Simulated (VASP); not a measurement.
# MoS2 (P6_3/mmc) in VASP: a series of runs, part 2 of 2

VASP 6.6.1. The steps go on from the part before.

## 3. Single point, PBE

The input, INCAR:

```
ALGO = Normal
EDIFF = 1E-6
ENCUT = 500
GGA = PE
GGA_COMPAT = False
ISIF = 2
ISMEAR = 0
LASPH = True
LCHARG = True
LELF = True
LREAL = False
LVHAR = True
LWAVE = False
NBANDS = 35
NELM = 120
PREC = Accurate
SIGMA = 0.01
```

The input, KPOINTS:

```
k-points
0
Gamma
  6 6 2
```

The input, POSCAR:

```
MoS2
1.0
    3.1610000000      0.0000000000      0.0000000000
   -1.5805000000      2.7375063014      0.0000000000
    0.0000000000      0.0000000000     12.2950000000
Mo S
2 4
Direct
    0.3333333333      0.6666666667      0.2500000000
    0.6666666667      0.3333333333      0.7500000000
    0.3333333333      0.6666666667      0.6227855469
    0.6666666667      0.3333333333      0.1227855469
    0.3333333333      0.6666666667      0.8772144531
    0.6666666667      0.3333333333      0.3772144531
```

Potentials or basis: VASP PAW PBE potentials, release 64 (Mo_sv, S).

Run with:

```console
> cat potpaw_PBE.64/Mo_sv/POTCAR potpaw_PBE.64/S/POTCAR > POTCAR
> mpirun -np 1 vasp_std > vasp.out
```

OUTCAR:

```text
EDIFF = 1E-6
   ENCUT = 500
   GGA = PE
   ISIF = 2
   ISMEAR = 0
   LASPH = True
   LREAL = False
   NELM = 120
   PREC = Accurate

 ion  position               nearest neighbor table
   1  0.333  0.667  0.250-   4 2.40   6 2.40   4 2.40   6 2.40   4 2.40   6 2.40
   2  0.667  0.333  0.750-   3 2.40   5 2.40   3 2.40   5 2.40   3 2.40   5 2.40
   3  0.333  0.667  0.623-   2 2.40   2 2.40   2 2.40
   4  0.667  0.333  0.123-   1 2.40   1 2.40   1 2.40
   5  0.333  0.667  0.877-   2 2.40   2 2.40   2 2.40
   6  0.667  0.333  0.377-   1 2.40   1 2.40   1 2.40

  LATTYP: Found a hexagonal cell.
 ALAT       =     3.1610000000
 C/A-ratio  =     3.8895919013

  Lattice vectors:

 A1 = (   3.1610000000,   0.0000000000,   0.0000000000)
 A2 = (  -1.5805000000,   2.7375063014,   0.0000000000)
 A3 = (   0.0000000000,   0.0000000000,  12.2950000000)

Analysis of symmetry for initial positions (statically):
=====================================================================
[... 171 lines left out ...]

 E-fermi :   7.7429     XC(G=0): -10.8574

 val. band max:        7.5794225834   @ k =   0.0000   0.0000   0.0000
 cond. band min:       8.4724272234   @ k =   0.1667   0.1667   0.0000
 fundamental gap:      0.8930046400
 Fermi energy:         7.7428551035

 k-point     1 :       0.0000    0.0000    0.0000
  band No.  band energies     occupation
      1     -53.9174      2.00000
      2     -53.9174      2.00000
      3     -28.0752      2.00000
      4     -28.0751      2.00000
      5     -27.8437      2.00000
      6     -27.8437      2.00000
[... 521 lines left out ...]
     34      11.8110      0.00000
     35      14.2889      0.00000

------------------------ aborting loop because EDIFF is reached ----------------------------------------

  FORCE on cell =-STRESS in cart. coord.  units (eV):
  Direction    XX          YY          ZZ          XY          YZ          ZX
  --------------------------------------------------------------------------------------
  -------------------------------------------------------------------------------------
  Total        1.7724077      1.7724077      1.8956593     -0.0000000     -0.0000000     -0.0000000
  in kB       26.6910739     26.6910739     28.5471473     -0.0000000     -0.0000000     -0.0000000
  external PRESSURE =      27.3097650 kB  Pullay stress =       0.0000000 kB

 VOLUME and BASIS-vectors are now :
 -----------------------------------------------------------------------------
  energy-cutoff  :      500.00
  volume of cell :      106.39
      direct lattice vectors                 reciprocal lattice vectors
     3.161000000  0.000000000  0.000000000     0.316355584  0.182647981  0.000000000
    -1.580500000  2.737506301  0.000000000     0.000000000  0.365295963  0.000000000
     0.000000000  0.000000000 12.295000000     0.000000000  0.000000000  0.081333876

 POSITION                                       TOTAL-FORCE (eV/Angst)
 -----------------------------------------------------------------------------------
     -0.00000      1.82500      3.07375         0.000000     -0.000000      0.000000
      1.58050      0.91250      9.22125        -0.000000      0.000000      0.000000
     -0.00000      1.82500      7.65715        -0.000000     -0.000000      0.009476
      1.58050      0.91250      1.50965         0.000000     -0.000000      0.009476
     -0.00000      1.82500     10.78535        -0.000000      0.000000     -0.009476
      1.58050      0.91250      4.63785         0.000000     -0.000000     -0.009476
 -----------------------------------------------------------------------------------
    total drift:                               -0.000000      0.000000     -0.000000

  FREE ENERGIE OF THE ION-ELECTRON SYSTEM (eV)
  ---------------------------------------------------
  free  energy   TOTEN  =       -43.6010622181 eV

  energy  without entropy=      -43.6010622181  energy(sigma->0) =      -43.60106222
```

stdout:

```text
POSCAR found type information on POSCAR MoS
 POSCAR found :  2 types and       6 ions
 scaLAPACK will be used
 LDA part: xc-table for (Slater+PW92), standard interpolation
 POSCAR, INCAR and KPOINTS ok, starting setup
 FFT: planning ... GRIDC
 FFT: planning ... GRID_SOFT
 FFT: planning ... GRID
 WAVECAR not read
 entering main loop
```

Run time: 74 s. Hardware: 1 thread of Intel Xeon 8481C, shared host; peak memory 0.22 GiB.

What came out:

* Free energy: -43.6011 eV
* Pressure: 2.7 GPa
* Largest force: 0.009 eV/Å
* Band gap on the k mesh: 0.89 eV (least direct gap 1.68 eV)

Forces on the atoms (eV/Å):
```
Mo   0.000  0.000  0.000
Mo   0.000  0.000  0.000
S    0.000  0.000  0.009
S    0.000  0.000  0.009
S    0.000  0.000 -0.009
S    0.000  0.000 -0.009
```

Caveat: this functional lacks dispersion, which binds layers or chains, so the pressure and a relaxed spacing across them are unreliable. A k mesh can miss the band edges.

## 4. Single point, PBE

The input, INCAR:

```
SYSTEM = MoS2
  PREC = Accurate
  ENCUT = 500
  EDIFF = 1E-6
  ISMEAR = 0
  SIGMA = 0.01
  LREAL = .False.
  LASPH = .True.
  NELM = 120
  ALGO = Normal
  ISIF = 2
  LWAVE = .False.
  LCHARG = .True.
  GGA = PE
  LELF = .True.
  LVHAR = .True.
  NBANDS = 35
  GGA_COMPAT = .False.
```

The input, KPOINTS:

```
Automatic mesh
0
Gamma
  6 6 2
  0 0 0
```

POSCAR is that of step 3.

Run with:

```console
> cat potpaw_PBE.64/Mo_sv/POTCAR potpaw_PBE.64/S/POTCAR > POTCAR
> mpirun -np 1 vasp_std > vasp.out
```

It took 63 s on 1 thread of Intel Xeon 8481C, shared host; peak memory 0.23 GiB.

The run converged. Its results:

| Quantity | Value |
| --- | --- |
| Free energy | -43.6011 eV |
| Pressure | 2.7 GPa |
| Largest force | 0.009 eV/Å |
| Band gap on the k mesh | 0.89 eV (least direct gap 1.68 eV) |

Forces in eV/Å, atoms in the order of the input:
```
Mo   0.000  0.000  0.000
Mo   0.000  0.000  0.000
S    0.000  0.000  0.009
S    0.000  0.000  0.009
S    0.000  0.000 -0.009
S    0.000  0.000 -0.009
```

Stress tensor (GPa, compression positive):
```
2.67 0.00 0.00
0.00 2.67 0.00
0.00 0.00 2.85
```

Levels at points of the mesh, in eV from the valence-band top:
```
           k point  band 24  band 25  band 26  band 27  band 28  band 29
(0.00, 0.00, 0.00)    -1.19    -1.16     0.00     2.13     2.13     2.16
(0.50, 0.00, 0.00)    -1.51    -1.40    -1.28     1.64     1.69     2.03
(0.00, 0.00, 0.50)    -2.14    -0.27    -0.27     2.13     2.13     2.13
(0.50, 0.00, 0.50)    -1.61    -1.33    -1.33     1.66     1.66     2.18
```

Caveat: this functional lacks dispersion, which binds layers or chains, so the pressure and a relaxed spacing across them are unreliable. A k mesh can miss the band edges.
